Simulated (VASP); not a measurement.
Input of a VASP 6.6.1 run:

File INCAR:

```
ALGO = Normal ; EDIFF = 1E-7
EDIFFG = -0.01 ; ENCUT = 600
GGA = PS ; IBRION = 2
ISIF = 3 ; ISMEAR = -1
LASPH = True ; LCHARG = False
LREAL = False ; LWAVE = False
NELM = 80 ; NSW = 80
PREC = Accurate ; PSTRESS = 100.0
SIGMA = 0.05
```

Contents of KPOINTS:

```
k-points
0
Gamma
  8 8 4
```

File POSCAR:

```
Ge
1.0
    3.9975858431      0.0000000000      0.0000000000
   -1.9987929216      3.4620108940      0.0000000000
    0.0000000000      0.0000000000      6.5993779500
Ge
4
Direct
    0.3333333333      0.6666666667      0.9370987500
    0.6666666667      0.3333333333      0.4370987500
    0.3333333333      0.6666666667      0.5629012500
    0.6666666667      0.3333333333      0.0629012500
```

Potentials or basis: VASP PAW PBE potentials, release 64 (Ge_d).

Run with:

```sh
$ cat potpaw_PBE.64/Ge_d/POTCAR > POTCAR
$ mpirun -np 1 vasp_std > vasp.out
```

**Question.** What does it give for the space group after relaxing (to 0.1 Å)?

**Answer.** P6_3/mmc (No. 194).

**Question.** What does it give for the relaxed cell?

**Answer.** a = 3.847 Å, b = 3.847 Å, c = 6.353 Å, α = 90.00°, β = 90.00°, γ = 120.00°.

**Question.** Predict the relaxed volume.

**Answer.** 20.35 Å³/atom.

Final structure:
```xyz
4
Lattice="3.8468 0.0000 0.0000 -1.9234 3.3314 0.0000 0.0000 0.0000 6.3533" Properties=species:S:1:pos:R:3 pbc="T T T"
Ge    0.0000    2.2209    5.9517
Ge    1.9234    1.1105    2.7750
Ge    0.0000    2.2209    3.5783
Ge    1.9234    1.1105    0.4016
```

Caveat: the cell is relaxed towards a set pressure, so the run minimises the enthalpy, not the energy; the PAW data sets were made with another functional, which shifts forces and pressure a little.

Time and hardware: the PBEsol cell relaxation behind this (4 atoms in its input) needed 3.4 min (wall time) on one MPI rank of Intel Xeon 6975P-C (Granite Rapids). The host was shared with other jobs.
